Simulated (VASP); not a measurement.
Wanted: the native input for a VASP 6.6.1 run.

- Task: single point
- Functional: LDA
- Potentials or basis: VASP PAW LDA potentials, release 64 (Ti_sv, Al)
- Cutoff: 500 eV
- k mesh: 5 × 5 × 5
- Occupations: gaussian, width 0.05 eV
- Spin: no spin polarisation
- Dipole correction: no
- Further INCAR settings: ALGO = Normal; EDIFF = 1e-06; NBANDS = 18

The structure of TiAl3 lies in POSCAR:

```
TiAl3
1.0
    3.9132682969      0.0000000000      0.0000000000
    0.0000000000      3.9132682969      0.0000000000
    0.0000000000      0.0000000000      3.9132682969
Ti Al
1 3
Direct
    0.0000000000      0.0000000000      0.0000000000
    0.5000000000      0.5000000000      0.0000000000
    0.5000000000      0.0000000000      0.5000000000
    0.0000000000      0.5000000000      0.5000000000
```

One way to write it, as run:

INCAR

```
SYSTEM = TiAl3
PREC = Accurate ; ENCUT = 500
EDIFF = 1E-6 ; ISMEAR = 0
SIGMA = 0.05 ; LREAL = .FALSE.
LASPH = .TRUE. ; NELM = 120
ALGO = Normal ; ISIF = 2
LWAVE = .FALSE. ; LCHARG = .FALSE.
GGA = CA ; NBANDS = 18
GGA_COMPAT = .FALSE.
```

KPOINTS

```
Automatic mesh
0
G
  5 5 5
  0 0 0
```

Potentials or basis: VASP PAW LDA potentials, release 64 (Ti_sv, Al).

Run with:

```sh
$ cat potpaw_LDA.64/Ti_sv/POTCAR potpaw_LDA.64/Al/POTCAR > POTCAR
$ mpirun -np 1 vasp_std > vasp.out
```

It gave:

- Pressure: 0.2 GPa
- Band gap on the k mesh: zero (an odd number of electrons rules out a gap without spin polarisation)

It took 8.6 s on 1 thread of Intel Xeon 8481C, with other jobs on the host, peak memory 0.14 GiB.
